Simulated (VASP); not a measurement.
Input of a VASP 6.6.1 run:

INCAR

```
SYSTEM = Ag
PREC = Accurate ; ENCUT = 520
EDIFF = 1E-6 ; ISMEAR = -1
SIGMA = 0.05 ; LREAL = .FALSE.
LASPH = .TRUE. ; NELM = 80
ALGO = Normal ; ISIF = 2
LWAVE = .FALSE. ; LCHARG = .FALSE.
LDIPOL = .TRUE. ; IDIPOL = 3
DIPOL = 0.5 0.5 0.500 ; NBANDS = 36
```

KPOINTS

```
Automatic mesh
0
G
  13 9 1
  0 0 0
```

File POSCAR:

```
Ag
1.0
    2.8298474681      0.0000000000      0.0000000000
    0.0000000000      4.0020086688      0.0000000000
    0.0000000000      0.0000000000     21.6597000000
Ag
5
Direct
    0.0000000000      0.0000000000      0.3730374318
    0.5000000000      0.5000000000      0.4328805153
    0.0000000000      0.0000000000      0.5000000003
    0.5000000000      0.5000000000      0.5671194847
    0.0000000000      0.0000000000      0.6269625679
```

Potentials or basis: VASP PAW LDA potentials, release 64 (Ag).

Run with:

```bash
$ cat potpaw_LDA.64/Ag/POTCAR > POTCAR
$ mpirun -np 1 vasp_std > vasp.out
```

**Question.** Predict the band gap on the k mesh.

**Answer.** Zero (an odd number of electrons rules out a gap without spin polarisation).

**Question.** Predict the largest force.

**Answer.** 0.013 eV/Å.

Forces in eV/Å, atoms in the order of the input:
```
Ag   0.000  0.000 -0.013
Ag   0.000  0.000 -0.002
Ag   0.000  0.000  0.000
Ag   0.000  0.000  0.002
Ag   0.000  0.000  0.013
```

The LDA single point behind this (5 atoms in its input) took 5.4 min of wall time on one MPI rank of AMD EPYC 7R13 (Zen 3). The host was shared, so the time is rough.
